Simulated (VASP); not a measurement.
Write the native input for VASP 6.6.1 that does the following.

| Quantity | Value |
| --- | --- |
| Task | single point |
| Functional | PBEsol |
| Potentials or basis | VASP PAW PBE potentials, release 64 (Ra_sv, Te) |
| Cutoff | 500 eV |
| k mesh | 6 × 6 × 6 |
| Occupations | gaussian, width 0.05 eV |
| Spin | no spin polarisation |
| Dipole correction | no |
| Further INCAR settings | ALGO = Normal; EDIFF = 1e-06; NBANDS = 15 |

The structure of RaTe lies in POSCAR:

```
RaTe
1.0
    4.8121751931      0.0000000000      0.0000000000
   -2.4060875966      4.1674659647      0.0000000000
    0.0000000000      0.0000000000      4.4232049059
Ra Te
1 1
Direct
    0.0000000000      0.0000000000      0.0000000000
    0.6666666667      0.3333333333      0.5000000000
```

One way to write it, as run:

INCAR

```
SYSTEM = RaTe
PREC = Accurate
ENCUT = 500
EDIFF = 1E-6
ISMEAR = 0
SIGMA = 0.05
LREAL = .FALSE.
LASPH = .TRUE.
NELM = 120
ALGO = Normal
ISIF = 2
LWAVE = .FALSE.
LCHARG = .TRUE.
GGA = PS
LELF = .TRUE.
LVHAR = .TRUE.
NBANDS = 15
GGA_COMPAT = .FALSE.
```

KPOINTS

```
Automatic mesh
0
G
  6 6 6
  0 0 0
```

Potentials or basis: VASP PAW PBE potentials, release 64 (Ra_sv, Te).

Launch:

```bash
$ cat potpaw_PBE.64/Ra_sv/POTCAR potpaw_PBE.64/Te/POTCAR > POTCAR
$ mpirun -np 1 vasp_std > vasp.out
```

Results of the run:

```
Pressure               : 0.6 GPa
Band gap on the k mesh : 1.42 eV
```

Caveat: the PAW data sets were made with another functional, which shifts forces and pressure a little; spin-orbit coupling is left out, which moves the levels of the heavy elements.

Run time: 51 s on 1 thread of Intel Xeon 8259CL (shared host), peak memory 0.22 GiB.
